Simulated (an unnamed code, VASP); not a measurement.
# One calculation of Ba2MnSe2O6, two programs

```xyz
11
Lattice="2.7634 4.7578 -0.0828 -2.9918 4.8896 -0.2294 0.2387 -3.4155 6.4371" Properties=species:S:1:pos:R:3 pbc="T T T"
Ba    0.0459   -0.0879    3.5715
Ba   -0.0497    6.1964    2.3960
Mn    2.9103    1.4316    6.3118
Se    0.0998    3.1128    5.4468
Se   -0.0513    3.1356    0.5288
O     1.3779    2.4609    4.7952
O    -0.0598    4.5308    4.6921
O    -1.3625    2.3790    4.8509
O    -1.2357    3.9768    1.3565
O     1.3711    3.9063    1.3324
O     0.1482    1.5349    1.4478
```

Alike in both runs: task single point; functional PBE; k mesh 4 × 4 × 3; occupations tetrahedron; no spin polarisation; Hubbard terms Mn d U = 2.98 eV.

|  | VASP | unnamed code |
| --- | --- | --- |
| version | VASP 6.6.1 | unnamed code |
| potentials or method | VASP PAW PBE potentials, release 64 (Ba_sv, Mn_pv, Se, O), cutoff 520 eV | PAW plane waves |
| valence electrons in the cell | 81 | 103 |

The unnamed code gave:

| Quantity | Value |
| --- | --- |
| pressure (GPa) | 6.8 |
| traceless stress, the component that is largest in VASP (GPa) | -5.77 |
| rms of the force components (eV/Å) | 2.137 |

Q: Estimate VASP's values.

A: Pressure (GPa): 8.2; traceless stress, the component that is largest in VASP (GPa): -5.80; rms of the force components (eV/Å): 2.286.

The programs project onto different local orbitals, so the same U acts differently, and such runs can settle in different states. Atom by atom the forces differ by 0.181 eV/Å (rms over components). VASP's potentials hold 81 valence electrons a cell and the unnamed code's 103, so a difference there can come from the potentials and not from the codes. The unnamed code's warnings: band table not solved further, filled band counts differ across k points, product built on unsolved table, tetrahedron derivatives may miss energy slope.

Spin-orbit coupling is off throughout.
